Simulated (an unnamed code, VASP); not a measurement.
Two plane-wave programs on Pt

```
CELL_PARAMETERS angstrom
0.00000 1.96239 1.96239
1.96239 0.00000 1.96239
1.96239 1.96239 0.00000
ATOMIC_POSITIONS crystal
Pt 0.00000 0.00000 0.00000
```

Alike in both runs: functional r2SCAN; dispersion rVV10; k mesh 18 × 18 × 18; occupations gaussian, width 0.1 eV; no spin polarisation.

The unnamed code relaxed the structure, and its values are those at the end. VASP's run is a single point on that final structure, the one shown.

```csv
,VASP,unnamed code
version,VASP 6.6.1,unnamed code
potentials or method,"VASP PAW PBE potentials, release 64 (Pt)","scalar-relativistic, plane waves, PAW"
plane-wave cutoff (eV),550,500
valence electrons in the cell,10,18
```

The unnamed code gave:

```
gap on the k mesh at the Fermi level (eV) : none
pressure (GPa)                            : 0.0
```

Q: Which values does VASP return?

A: gap on the k mesh at the Fermi level (eV): none; pressure (GPa): 2.1.

VASP's potentials were made for PBE, not for r2SCAN. A gap of «none» marks a metal or a gap that the smearing closes. VASP's potentials hold 10 valence electrons a cell and the unnamed code's 18, so a difference there can come from the potentials and not from the codes.

Neither program's run includes spin-orbit coupling.

How long it took:

- unnamed code: 13 s of wall time on 4 threads of an Intel Xeon Platinum 8259CL (Skylake/Cascade Lake), started by `dft run input.yaml --threads 4 --pin off --max-ram 10240MiB --backend cpu --events-out ev --progress --plain --runs-dir out`.

Each run was timed once on a shared host, so it is rough. The unnamed code's time covers its whole relaxation, of 4 steps. The unnamed code was a development build.
